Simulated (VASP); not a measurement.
# CdTe in VASP: single point with PBE+D3(BJ)

Aim: the single point of CdTe with PBE+D3(BJ).

Program: VASP 6.6.1. These are calculated values, not measurements. Logs are shortened: lines on timing, memory, paths and dates and some standing lists are left out, and cuts for length are marked.

## 1. The cell of the first run

The cell holds a slab with vacuum, 4 atoms: a = 4.680 Å, b = 4.680 Å, c = 18.560 Å, α = 90.00°, β = 90.00°, γ = 120.00°.

## 2. Single point, PBE+D3(BJ) (layers slid over each other, then relaxed in part)

INCAR

```
SYSTEM = CdTe
PREC = Accurate
ENCUT = 400
EDIFF = 1E-6
ISMEAR = 0
SIGMA = 0.05
LREAL = .FALSE.
LASPH = .TRUE.
NELM = 120
ALGO = Normal
ISIF = 2
LWAVE = .FALSE.
LCHARG = .FALSE.
LDIPOL = .TRUE.
IDIPOL = 3
DIPOL = 0.5 0.5 0.364
GGA = PE
IVDW = 12
NBANDS = 26
GGA_COMPAT = .FALSE.
NELMDL = -8
```

KPOINTS

```
Automatic mesh
0
G
  6 6 1
  0 0 0
```

POSCAR

```
CdTe
1.0
    4.6795477151      0.0000000000      0.0000000000
   -2.3397738575      4.0526071995      0.0000000000
    0.0000000000      0.0000000000     18.5598975705
Cd Te
2 2
Direct
    0.3333333333      0.6666666667      0.2780109090
    1.0000000000      1.0000000000      0.4508105769
    0.6666666667      0.3333333333      0.2424582346
    0.6666666667      1.3333333333      0.4863568107
```

Potentials or basis: VASP PAW PBE potentials, release 64 (Cd, Te).

Started as:

```console
$ cat potpaw_PBE.64/Cd/POTCAR potpaw_PBE.64/Te/POTCAR > POTCAR
$ mpirun -np 1 vasp_std > vasp.out
```

OUTCAR:

```text
SYSTEM = CdTe
   PREC = Accurate
   ENCUT = 400
   EDIFF = 1E-6
   ISMEAR = 0
   LREAL = .FALSE.
   LASPH = .TRUE.
   NELM = 120
   ISIF = 2
   GGA = PE
   IVDW = 12
   NELMDL = -8
 IVDW          = 12

 ion  position               nearest neighbor table
   1  0.333  0.667  0.278-   3 2.78   3 2.78   3 2.78
   2  0.000  0.000  0.451-   4 2.78   4 2.78   4 2.78
   3  0.667  0.333  0.242-   1 2.78   1 2.78   1 2.78
   4  0.667  0.333  0.486-   2 2.78   2 2.78   2 2.78

  LATTYP: Found a hexagonal cell.
 ALAT       =     4.6795477151
 C/A-ratio  =     3.9661733784

  Lattice vectors:

 A1 = (   4.6795477151,   0.0000000000,   0.0000000000)
 A2 = (  -2.3397738575,   4.0526071995,   0.0000000000)
 A3 = (   0.0000000000,   0.0000000000,  18.5598975705)

Analysis of symmetry for initial positions (statically):
=====================================================================
 Subroutine PRICEL returns:
 Original cell was already a primitive cell.

 Routine SETGRP: Setting up the symmetry group for a
 hexagonal supercell.

 Subroutine GETGRP returns: Found 12 space group operations
 (whereof  6 operations were pure point group operations)
 out of a pool of 24 trial point group operations.

The static configuration has the point symmetry C_3v.
 The point group associated with its full space group is D_3d.

Analysis of symmetry for dynamics (positions and initial velocities):
=====================================================================
 Subroutine PRICEL returns:
 Original cell was already a primitive cell.

 Routine SETGRP: Setting up the symmetry group for a
 hexagonal supercell.

 Subroutine GETGRP returns: Found 12 space group operations
 (whereof  6 operations were pure point group operations)
 out of a pool of 24 trial point group operations.

The dynamic configuration has the point symmetry C_3v.
 The point group associated with its full space group is D_3d.

 Subroutine INISYM returns: Found 12 space group operations
 (whereof  6 operations are pure point group operations),
 and found     1 'primitive' translations

----------------------------------------------------------------------------------------

                                     Primitive cell

  volume of cell :     351.9767

[... 78 lines left out ...]
   IBRION =     -1    ionic relax: 0-MD 1-quasi-New 2-CG
   NFREE  =      0    steps in history (QN), initial steepest desc. (CG)
   ISIF   =      2    stress and relaxation
   ISYM   =      2    0-nonsym 1-usesym 2-fastsym
   POTIM  = 0.5000    time-step for ionic-motion
   TEBEG  =    0.0;   TEEND  =   0.0 temperature during run
   PSTRESS=    0.0 pullay stress
   NELECT =      36.0000    total number of electrons
   NUPDOWN=      -1.0000    fix difference up-down
   EMIN   =  10.00;   EMAX   =-10.00  energy-range for DOS
   EFERMI =   0.00;   METHOD = LEGACY
   ISMEAR =     0;   SIGMA  =   0.05  broadening in eV -4-tet -1-fermi 0-gaus
   EFERMI_NEDOS =   21; number of points for ismear=-14 and -15
   IALGO  =     38    algorithm
   IMIX   =      4    mixing-type and parameters
     AMIX     =   0.40;   BMIX     =  1.00
     AMIX_MAG =   1.60;   BMIX_MAG =  1.00
  volume/ion in A,a.u.               =      87.99       593.81
  Fermi-wavevector in a.u.,A,eV,Ry     =   0.765604  1.446782  7.975053  0.586150
  Thomas-Fermi vector in A             =   1.865761
   LORBIT       =      0    0 simple, 1 ext, 2 COOP (PROOUT), +10 PAW based schemes
   GGA     = PE    functional components
   LHFCALC =     F    Hartree Fock is set to
   AEXX    =    0.0000 exact exchange contribution
   IVDW    =    12    specifies the selected vdW correction
   LEPSILON=     F    determine dielectric tensor
   LRPA    =     F    only Hartree local field effects (RPA)
 non-spin polarized calculation
 Gauss-broadening in eV      SIGMA  =   0.05
  energy-cutoff  :      400.00
  volume of cell :      351.98
 maximum number of plane-waves:      6421
 NGX is ok and might be reduce to    32
   NGX = 15   NGY = 15   NGZ = 61

 dipolmoment           0.000000      0.000000     -0.000186 electrons x Angstroem

 number of electron      35.9999992 magnetization

 dipolmoment           0.000000      0.000000      0.000864 electrons x Angstroem

 Free energy of the ion-electron system (eV)
  ---------------------------------------------------
  ext. energy  EPLUGINS =         0.00000000
  ---------------------------------------------------
  free energy    TOTEN  =        -8.56063709 eV

  energy without entropy =       -8.56063709  energy(sigma->0) =       -8.56063709

 E-fermi :  -2.3693     XC(G=0):  -4.0164

 val. band max:       -2.6393742636   @ k =   0.3333   0.3333   0.0000
 cond. band min:      -1.6687163065   @ k =   0.0000   0.0000   0.0000
 fundamental gap:      0.9706579572
 Fermi energy:        -2.3692574401

 k-point     1 :       0.0000    0.0000    0.0000
  band No.  band energies     occupation
      1     -13.1322      2.00000
      2     -13.0327      2.00000
      3     -10.7901      2.00000
      4     -10.7901      2.00000
      5     -10.7729      2.00000
      6     -10.7729      2.00000
[... 192 lines left out ...]
     25       3.6584      0.00000
     26       4.6153      0.00000

------------------------ aborting loop because EDIFF is reached ----------------------------------------

 vacuum level on the upper side and lower side of the slab       (xc-potential included)         0.001        -0.007

 Edisp (eV)   -0.90177

 E8    (eV) :    -0.4219

  FORCE on cell =-STRESS in cart. coord.  units (eV):
  Direction    XX          YY          ZZ          XY          YZ          ZX
  --------------------------------------------------------------------------------------
  -------------------------------------------------------------------------------------
  Total      -1.24783    -1.24783    -0.25855    -0.00000     0.00000    -0.00000
  in kB      -5.68003    -5.68003    -1.17690    -0.00000     0.00000    -0.00000
  external pressure =       -4.18 kB  Pullay stress =        0.00 kB

 VOLUME and BASIS-vectors are now :
 -----------------------------------------------------------------------------
  energy-cutoff  :      400.00
  volume of cell :      351.98
      direct lattice vectors                 reciprocal lattice vectors
     4.679547715  0.000000000  0.000000000     0.213695866  0.123377366  0.000000000
    -2.339773857  4.052607199  0.000000000     0.000000000  0.246754731  0.000000000
     0.000000000  0.000000000 18.559897570     0.000000000  0.000000000  0.053879608

 POSITION                                       TOTAL-FORCE (eV/Angst)
 -----------------------------------------------------------------------------------
     -0.00000      2.70174      5.15985         0.000000     -0.000000      0.006547
      0.00000      0.00000      8.36700        -0.000000      0.000000     -0.006547
      2.33977      1.35087      4.50000        -0.000000      0.000000     -0.009476
      2.33977      1.35087      9.02673         0.000000     -0.000000      0.009476
 -----------------------------------------------------------------------------------
    total drift:                                0.000000     -0.000000      0.081118

  FREE ENERGIE OF THE ION-ELECTRON SYSTEM (eV)
  ---------------------------------------------------
  free  energy   TOTEN  =        -9.4624077793 eV

  energy  without entropy=       -9.4624077793  energy(sigma->0) =       -9.46240778

 vacuum level on the upper side and lower side of the slab         3.038         3.030
```

Run time: 82 s. Hardware: 1 thread of Intel Xeon (Emerald Rapids), shared host; peak memory 0.36 GiB.

What came out:

| Property | Result |
| --- | --- |
| Free energy | -9.4624 eV |
| Largest force | 0.009 eV/Å |
| Band gap on the k mesh | 0.97 eV (least direct gap 1.07 eV) |
| Dispersion energy per atom | -0.225 eV |

Forces on the atoms (eV/Å):
```
Cd   0.000  0.000  0.007
Cd   0.000  0.000 -0.007
Te   0.000  0.000 -0.009
Te   0.000  0.000  0.009
```

Caveat: the cell differs from its parent crystal (layers slid over each other, then relaxed in part); spin-orbit coupling is left out, which moves the levels of the heavy elements.
